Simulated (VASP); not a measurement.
# NiO (Fm-3m) in VASP: notebook

The runs below take NiO through single point, with r2SCAN.

Everything below comes from runs of VASP 6.6.1. Logs are shortened: lines on timing, memory, paths and dates and some standing lists are left out, and cuts for length are marked.

## (1) The cell of the first run

It takes space group Fm-3m (No. 225, cubic). The conventional cell has a = 4.170 Å, b = 4.170 Å, c = 4.170 Å, α = 90.00°, β = 90.00°, γ = 90.00°. Ni (site symmetry m-3m) has 6 O at 2.08 Å within 2.8 Å. Within 2.8 Å of O (site symmetry m-3m) lie 6 Ni at 2.08 Å.

## (2) Single point, r2SCAN

POSCAR reads:

```
NiO
1.0
    0.0000000000      2.0850000000      2.0850000000
    2.0850000000      0.0000000000      2.0850000000
    2.0850000000      2.0850000000      0.0000000000
Ni O
1 1
Direct
    0.0000000000      0.0000000000      0.0000000000
    0.5000000000      0.5000000000      0.5000000000
```

INCAR.step1 reads:

```
ALGO     = Normal         # electronic algorithm
EDIFF    = 1E-5           # SCF threshold, eV
ENCUT    = 660            # plane-wave cutoff, eV
GGA      = PE             # functional
GGA_COMPAT= False        
ISMEAR   = -1             # smearing method
LASPH    = True           # aspherical terms in the spheres
LCHARG   = False          # write CHGCAR
LREAL    = False          # projectors in reciprocal space
LWAVE    = True           # write WAVECAR
NBANDS   = 15             # bands
NELM     = 120            # most SCF steps
PREC     = Accurate       # precision mode
SIGMA    = 0.1            # smearing width, eV
```

INCAR.step2 reads:

```
ALGO     = Normal         # electronic algorithm
EDIFF    = 1E-6           # SCF threshold, eV
ENCUT    = 660            # plane-wave cutoff, eV
GGA_COMPAT= False        
ISIF     = 2              # what is computed and relaxed
ISMEAR   = -1             # smearing method
ISTART   = 1            
LASPH    = True           # aspherical terms in the spheres
LCHARG   = False          # write CHGCAR
LMIXTAU  = True         
LREAL    = False          # projectors in reciprocal space
LWAVE    = False          # write WAVECAR
METAGGA  = R2SCAN         # meta-GGA
NBANDS   = 15             # bands
NELM     = 120            # most SCF steps
PREC     = Accurate       # precision mode
SIGMA    = 0.1            # smearing width, eV
```

KPOINTS reads:

```
k-points
0
Gamma
  2 2 2
```

Potentials or basis: VASP PAW PBE potentials, release 64 (Ni, O).

The run is started by

```
cat potpaw_PBE.64/Ni/POTCAR potpaw_PBE.64/O/POTCAR > POTCAR
cp INCAR.step1 INCAR
mpirun -np 1 vasp_std > vasp.out
cp INCAR.step2 INCAR
mpirun -np 1 vasp_std > vasp.out
```

OUTCAR:

```text
EDIFF = 1E-6
   ENCUT = 660
   ISIF = 2
   ISMEAR = -1
   ISTART = 1
   LASPH = True
   LREAL = False
   METAGGA = R2SCAN
   NELM = 120
   PREC = Accurate

 ion  position               nearest neighbor table
   1  0.000  0.000  0.000-   2 2.08   2 2.08   2 2.08   2 2.08   2 2.08   2 2.08
   2  0.500  0.500  0.500-   1 2.08   1 2.08   1 2.08   1 2.08   1 2.08   1 2.08

  LATTYP: Found a face centered cubic cell.
 ALAT       =     4.1700000000

  Lattice vectors:

 A1 = (   0.0000000000,   2.0850000000,   2.0850000000)
 A2 = (   2.0850000000,   0.0000000000,   2.0850000000)
 A3 = (   2.0850000000,   2.0850000000,   0.0000000000)

Analysis of symmetry for initial positions (statically):
=====================================================================
 Subroutine PRICEL returns:
 Original cell was already a primitive cell.

 Routine SETGRP: Setting up the symmetry group for a
 face centered cubic supercell.

 Subroutine GETGRP returns: Found 48 space group operations
 (whereof 48 operations were pure point group operations)
 out of a pool of 48 trial point group operations.

The static configuration has the point symmetry O_h .

Analysis of symmetry for dynamics (positions and initial velocities):
=====================================================================
 Subroutine PRICEL returns:
 Original cell was already a primitive cell.

 Routine SETGRP: Setting up the symmetry group for a
 face centered cubic supercell.

 Subroutine GETGRP returns: Found 48 space group operations
 (whereof 48 operations were pure point group operations)
 out of a pool of 48 trial point group operations.

The dynamic configuration has the point symmetry O_h .

 Subroutine INISYM returns: Found 48 space group operations
 (whereof 48 operations are pure point group operations),
 and found     1 'primitive' translations

----------------------------------------------------------------------------------------

                                     Primitive cell

  volume of cell :      18.1279

  direct lattice vectors                    reciprocal lattice vectors
     0.000000000  2.085000000  2.085000000    -0.239808153  0.239808153  0.239808153
     2.085000000  0.000000000  2.085000000     0.239808153 -0.239808153  0.239808153
     2.085000000  2.085000000  0.000000000     0.239808153  0.239808153 -0.239808153

  length of vectors
     2.948635278  2.948635278  2.948635278     0.415359906  0.415359906  0.415359906

  position of ions in fractional coordinates (direct lattice)
     0.000000000  0.000000000  0.000000000
     0.500000000  0.500000000  0.500000000

  ion indices of the primitive-cell ions
   primitive index   ion index
                 1           1
                 2           2

----------------------------------------------------------------------------------------

 KPOINTS: k-points

Automatic generation of k-mesh.
 Grid dimensions read from file:
 generate k-points for:    2    2    2

 Generating k-lattice:

  Cartesian coordinates                     Fractional coordinates (reciprocal lattice)
    -0.119904077  0.119904077  0.119904077     0.500000000  0.000000000  0.000000000
     0.119904077 -0.119904077  0.119904077     0.000000000  0.500000000  0.000000000
     0.119904077  0.119904077 -0.119904077     0.000000000  0.000000000  0.500000000

  Length of vectors
     0.207679953  0.207679953  0.207679953

  Shift w.r.t. Gamma in fractional coordinates (k-lattice)
     0.000000000  0.000000000  0.000000000

 Subroutine IBZKPT returns following result:
 ===========================================

 Found      3 irreducible k-points:

 Following reciprocal coordinates:
            Coordinates               Weight
  0.000000  0.000000  0.000000      1.000000
  0.500000  0.000000  0.000000      4.000000
  0.500000  0.500000  0.000000      3.000000
   k-points           NKPTS =      3   k-points in BZ     NKDIM =      3   number of bands    NBANDS=     15
   number of dos      NEDOS =    301   number of ions     NIONS =      2
   total plane-waves  NPLWV =  21952
   dimension x,y,z NGX =    28 NGY =   28 NGZ =   28
   dimension x,y,z NGXF=    56 NGYF=   56 NGZF=   56
   ions per type =               1   1
   NGX,Y,Z   is equivalent  to a cutoff of  15.79, 15.79, 15.79 a.u.
   NGXF,Y,Z  is equivalent  to a cutoff of  31.57, 31.57, 31.57 a.u.
 SYSTEM =  unknown system
   PREC   = accura    normal or accurate (medium, high low for compatibility)
   ISTART =      1    job   : 0-new  1-cont  2-samecut
   ICHARG =      0    charge: 1-file 2-atom 10-const
   ISPIN  =      1    spin polarized calculation?
   LNONCOLLINEAR =      F non collinear calculations
   LSORBIT =      F    spin-orbit coupling
   LASPH  =      T    aspherical Exc in radial PAW
   ENCUT  =  660.0 eV  48.51 Ry    6.96 a.u.   6.18  6.18  6.18*2*pi/ulx,y,z
   NELM   =    120;   NELMIN=  2; NELMDL=  0     # of ELM steps
   EDIFF  = 0.1E-05   stopping-criterion for ELM
   LREAL  =      F    real-space projection
   EDIFFG = 0.1E-04   stopping-criterion for IOM
   NSW    =      0    number of steps for IOM
   IBRION =     -1    ionic relax: 0-MD 1-quasi-New 2-CG
   NFREE  =      0    steps in history (QN), initial steepest desc. (CG)
   ISIF   =      2    stress and relaxation
   ISYM   =      2    0-nonsym 1-usesym 2-fastsym
   POTIM  = 0.5000    time-step for ionic-motion
   TEBEG  =    0.0;   TEEND  =   0.0 temperature during run
   PSTRESS=    0.0 pullay stress
   NELECT =      16.0000    total number of electrons
   NUPDOWN=      -1.0000    fix difference up-down
   EMIN   =  10.00;   EMAX   =-10.00  energy-range for DOS
   EFERMI =   0.00;   METHOD = LEGACY
   ISMEAR =    -1;   SIGMA  =   0.10  broadening in eV -4-tet -1-fermi 0-gaus
   EFERMI_NEDOS =   21; number of points for ismear=-14 and -15
   IALGO  =     38    algorithm
   IMIX   =      4    mixing-type and parameters
     AMIX     =   0.40;   BMIX     =  1.00
     AMIX_MAG =   1.60;   BMIX_MAG =  1.00
  volume/ion in A,a.u.               =       9.06        61.17
  Fermi-wavevector in a.u.,A,eV,Ry     =   1.570358  2.967547 33.552312  2.466025
  Thomas-Fermi vector in A             =   2.672104
   LORBIT       =      0    0 simple, 1 ext, 2 COOP (PROOUT), +10 PAW based schemes
   METAGGA = R2SCAN    functional components
   LHFCALC =     F    Hartree Fock is set to
   AEXX    =    0.0000 exact exchange contribution
   IVDW    =     0    specifies the selected vdW correction
   LEPSILON=     F    determine dielectric tensor
   LRPA    =     F    only Hartree local field effects (RPA)
 non-spin polarized calculation
  energy-cutoff  :      660.00
  volume of cell :       18.13
 maximum number of plane-waves:       725
 NGX is ok and might be reduce to    28
   NGX = 13   NGY = 13   NGZ = 13

 number of electron      15.9999996 magnetization

 Free energy of the ion-electron system (eV)
  ---------------------------------------------------
  ext. energy  EPLUGINS =         0.00000000
  ---------------------------------------------------
  free energy    TOTEN  =       -19.64540790 eV

  energy without entropy =      -19.64513400  energy(sigma->0) =      -19.64527095

 E-fermi :   8.4997     XC(G=0): -13.3896

 val. band max:        7.6341565512   @ k =   0.5000   0.5000   0.0000
 cond. band min:       9.4606283397   @ k =   0.5000   0.0000   0.0000
 fundamental gap:      1.8264717885
 Fermi energy:         8.4996742827

 k-point     1 :       0.0000    0.0000    0.0000
  band No.  band energies     occupation
      1     -13.8717      2.00000
      2       4.4115      2.00000
      3       4.4115      2.00000
      4       4.4115      2.00000
      5       5.9862      2.00000
      6       5.9862      2.00000
      7       5.9863      2.00000
      8       6.6957      2.00000
      9       6.6958      2.00000
     10       9.9646      0.00000
     11      26.4099      0.00000
     12      27.6468      0.00000
     13      27.6468      0.00000
     14      27.6468      0.00000
     15      31.6155      0.00000

 k-point     2 :       0.5000    0.0000    0.0000
  band No.  band energies     occupation
      1     -12.5673      2.00000
      2      -0.6331      2.00000
      3       2.1886      2.00000
      4       2.1887      2.00000
      5       6.8357      2.00000
      6       6.8358      2.00000
      7       7.1798      2.00000
      8       9.4606      0.00013
      9       9.4607      0.00013
     10      14.0640      0.00000
     11      18.7139      0.00000
     12      22.8148      0.00000
     13      22.8148      0.00000
     14      30.2852      0.00000
     15      34.9397      0.00000

 k-point     3 :       0.5000    0.5000    0.0000
  band No.  band energies     occupation
      1     -12.5039      2.00000
      2       0.5594      2.00000
      3       3.1211      2.00000
      4       3.1211      2.00000
      5       5.0262      2.00000
      6       7.0745      2.00000
      7       7.0745      2.00000
      8       7.1023      2.00000
      9       7.6342      1.99965
     10      14.8980      0.00000
     11      19.2117      0.00000
     12      20.8462      0.00000
     13      25.6348      0.00000
     14      25.6348      0.00000
     15      37.7943      0.00000

------------------------ aborting loop because EDIFF is reached ----------------------------------------

  FORCE on cell =-STRESS in cart. coord.  units (eV):
  Direction    XX          YY          ZZ          XY          YZ          ZX
  --------------------------------------------------------------------------------------
  -------------------------------------------------------------------------------------
  Total       -1.8348828     -1.8348828     -1.8348828     -0.0000000     -0.0000000      0.0000000
  in kB     -162.1700807   -162.1700807   -162.1700807     -0.0000000     -0.0000000      0.0000000
  external PRESSURE =    -162.1700807 kB  Pullay stress =       0.0000000 kB

 VOLUME and BASIS-vectors are now :
 -----------------------------------------------------------------------------
  energy-cutoff  :      660.00
  volume of cell :       18.13
      direct lattice vectors                 reciprocal lattice vectors
     0.000000000  2.085000000  2.085000000    -0.239808153  0.239808153  0.239808153
     2.085000000  0.000000000  2.085000000     0.239808153 -0.239808153  0.239808153
     2.085000000  2.085000000  0.000000000     0.239808153  0.239808153 -0.239808153

 POSITION                                       TOTAL-FORCE (eV/Angst)
 -----------------------------------------------------------------------------------
      0.00000      0.00000      0.00000         0.000000     -0.000000     -0.000000
      2.08500      2.08500      2.08500        -0.000000      0.000000      0.000000
 -----------------------------------------------------------------------------------
    total drift:                                0.000000      0.000000      0.000000

  FREE ENERGIE OF THE ION-ELECTRON SYSTEM (eV)
  ---------------------------------------------------
  free  energy   TOTEN  =       -19.6454079026 eV

  energy  without entropy=      -19.6451339971  energy(sigma->0) =      -19.64527095
```

Run time: 14 s. Hardware: 1 thread of AMD EPYC 7R43 (Zen 3), shared host; peak memory 0.12 GiB.

What came out:

* Free energy: -19.6454 eV
* Pressure: -16.2 GPa
* Band gap on the k mesh: zero (band 8 reaches 9.46 eV, above the bottom of band 9 at 6.70 eV)

Caveat: the k points lie up to 1.30 Å⁻¹ apart; the PAW data sets were made with another functional, which shifts forces and pressure a little; the run has no spin polarisation; semilocal functionals often make such compounds metallic where correlation or magnetic order opens a gap, which also shifts bond lengths.

## (3) Single point, r2SCAN, collinear spin, ferromagnetic start

POSCAR is that of step 2.

INCAR.step1 reads:

```
  ALGO = Normal
  EDIFF = 1E-5
  ENCUT = 660
  GGA = PE
  GGA_COMPAT = False
  ISMEAR = -1
  ISPIN = 2
  LASPH = True
  LCHARG = False
  LMAXMIX = 4
  LREAL = False
  LWAVE = True
  MAGMOM = 2 0
  NBANDS = 19
  NELM = 200
  PREC = Accurate
  SIGMA = 0.1
```

INCAR.step2 reads:

```
  ALGO = Normal
  EDIFF = 1E-6
  ENCUT = 660
  GGA_COMPAT = False
  ISIF = 2
  ISMEAR = -1
  ISPIN = 2
  ISTART = 1
  LASPH = True
  LCHARG = True
  LELF = True
  LMAXMIX = 4
  LMIXTAU = True
  LORBIT = 11
  LREAL = False
  LVHAR = True
  LWAVE = False
  MAGMOM = 2 0
  METAGGA = R2SCAN
  NBANDS = 19
  NELM = 200
  PREC = Accurate
  SIGMA = 0.1
```

KPOINTS is that of step 2.

Potentials or basis: VASP PAW PBE potentials, release 64 (Ni, O).

The run is started by

```
cat potpaw_PBE.64/Ni/POTCAR potpaw_PBE.64/O/POTCAR > POTCAR
cp INCAR.step1 INCAR
mpirun -np 1 vasp_std > vasp.out
cp INCAR.step2 INCAR
mpirun -np 1 vasp_std > vasp.out
```

It took 26 s on 1 thread of AMD EPYC 7R43 (Zen 3), shared host; peak memory 0.15 GiB.

The run converged. Its results:

- Free energy: -19.6454 eV
- Pressure: -16.2 GPa
- Band gap on the k mesh: zero (filled and empty bands overlap)
- Net moment: 0.00 μB per cell
- Valence electrons inside the program's atomic spheres: Ni 9.10; O 4.98

Levels at points of the mesh, in eV from the Fermi level:
Spin up:
```csv
k point,band 6,band 7,band 8,band 9,band 10,band 11,band 12,band 13
"(0.00, 0.00, 0.00)",-2.51,-2.51,-1.80,-1.80,1.46,17.91,19.15,19.15
"(0.50, 0.00, 0.00)",-1.66,-1.32,0.96,0.96,5.56,10.21,14.32,14.32
"(0.50, 0.50, 0.00)",-1.43,-1.43,-1.40,-0.87,6.40,10.71,12.35,17.14
```
Spin down:
```tsv
k point	band 7	band 8	band 9	band 10	band 11	band 12
(0.00, 0.00, 0.00)	-2.51	-1.80	-1.80	1.46	17.91	19.15
(0.50, 0.00, 0.00)	-1.32	0.96	0.96	5.56	10.21	14.32
(0.50, 0.50, 0.00)	-1.43	-1.40	-0.87	6.40	10.71	12.35
```

Caveat: the k points lie up to 1.30 Å⁻¹ apart; the starting moments collapsed, and a magnetic state may lie lower; the PAW data sets were made with another functional, which shifts forces and pressure a little; semilocal functionals often make such compounds metallic where correlation or magnetic order opens a gap, which also shifts bond lengths. With open d or f shells a metallic result of r2SCAN can be an artefact of self-interaction; +U or a hybrid may open a gap.

## (4) Single point, r2SCAN, collinear spin, ferromagnetic start

POSCAR is that of step 3.

INCAR.step1 reads:

```
SYSTEM = NiO
ALGO = Normal
EDIFF = 1E-5
ENCUT = 660
GGA = PE
GGA_COMPAT = .FALSE.
ISMEAR = -1
ISPIN = 2
LASPH = .TRUE.
LCHARG = .FALSE.
LMAXMIX = 4
LREAL = .FALSE.
LWAVE = .TRUE.
MAGMOM = 2 0
NBANDS = 19
NELM = 200
PREC = Accurate
SIGMA = 0.1
```

INCAR.step2 reads:

```
SYSTEM = NiO
ALGO = Normal
EDIFF = 1E-6
ENCUT = 660
GGA_COMPAT = .FALSE.
ISIF = 2
ISMEAR = -1
ISPIN = 2
ISTART = 1
LASPH = .TRUE.
LCHARG = .FALSE.
LMAXMIX = 4
LMIXTAU = .TRUE.
LORBIT = 11
LREAL = .FALSE.
LWAVE = .FALSE.
MAGMOM = 2 0
METAGGA = R2SCAN
NBANDS = 19
NELM = 200
PREC = Accurate
SIGMA = 0.1
```

KPOINTS reads:

```
k-points
0
G
  2 2 2
  0 0 0
```

The run is started by

```
cat potpaw_PBE.64/Ni/POTCAR potpaw_PBE.64/O/POTCAR > POTCAR
cp INCAR.step1 INCAR
mpirun -np 1 vasp_std > vasp.out
cp INCAR.step2 INCAR
mpirun -np 1 vasp_std > vasp.out
```

Run time: 24 s. Hardware: 1 thread of AMD EPYC 7R43 (Zen 3), shared host; peak memory 0.14 GiB.

Results (log left out):

```yaml
Free_energy: -19.6454 eV
Pressure: -16.2 GPa
Band_gap_on_the_k_mesh: zero (filled and empty bands overlap)
Net_moment: 0.00 μB per cell
Valence_electrons_inside_the_program's_atomic_spheres: Ni 9.10; O 4.98
```

Levels at points of the mesh, in eV from the Fermi level:
Spin up:
| k point | band 5 | band 6 | band 7 | band 8 | band 9 | band 10 | band 11 | band 12 | band 13 | band 14 |
| --- | --- | --- | --- | --- | --- | --- | --- | --- | --- | --- |
| (0.00, 0.00, 0.00) | -2.51 | -2.51 | -2.51 | -1.80 | -1.80 | 1.46 | 17.91 | 19.15 | 19.15 | 19.15 |
| (0.50, 0.00, 0.00) | -1.66 | -1.66 | -1.32 | 0.96 | 0.96 | 5.56 | 10.21 | 14.32 | 14.32 | 21.79 |
| (0.50, 0.50, 0.00) | -3.47 | -1.43 | -1.43 | -1.40 | -0.87 | 6.40 | 10.71 | 12.35 | 17.14 | 17.14 |
Spin down:
| k point | band 6 | band 7 | band 8 | band 9 | band 10 | band 11 | band 12 | band 13 |
| --- | --- | --- | --- | --- | --- | --- | --- | --- |
| (0.00, 0.00, 0.00) | -2.51 | -2.51 | -1.80 | -1.80 | 1.46 | 17.91 | 19.15 | 19.15 |
| (0.50, 0.00, 0.00) | -1.66 | -1.32 | 0.96 | 0.96 | 5.56 | 10.21 | 14.32 | 14.32 |
| (0.50, 0.50, 0.00) | -1.43 | -1.43 | -1.40 | -0.87 | 6.40 | 10.71 | 12.35 | 17.14 |

Caveat: the k points lie up to 1.30 Å⁻¹ apart; the starting moments collapsed, and a magnetic state may lie lower; the PAW data sets were made with another functional, which shifts forces and pressure a little; semilocal functionals often make such compounds metallic where correlation or magnetic order opens a gap, which also shifts bond lengths. With open d or f shells a metallic result of r2SCAN can be an artefact of self-interaction; +U or a hybrid may open a gap.
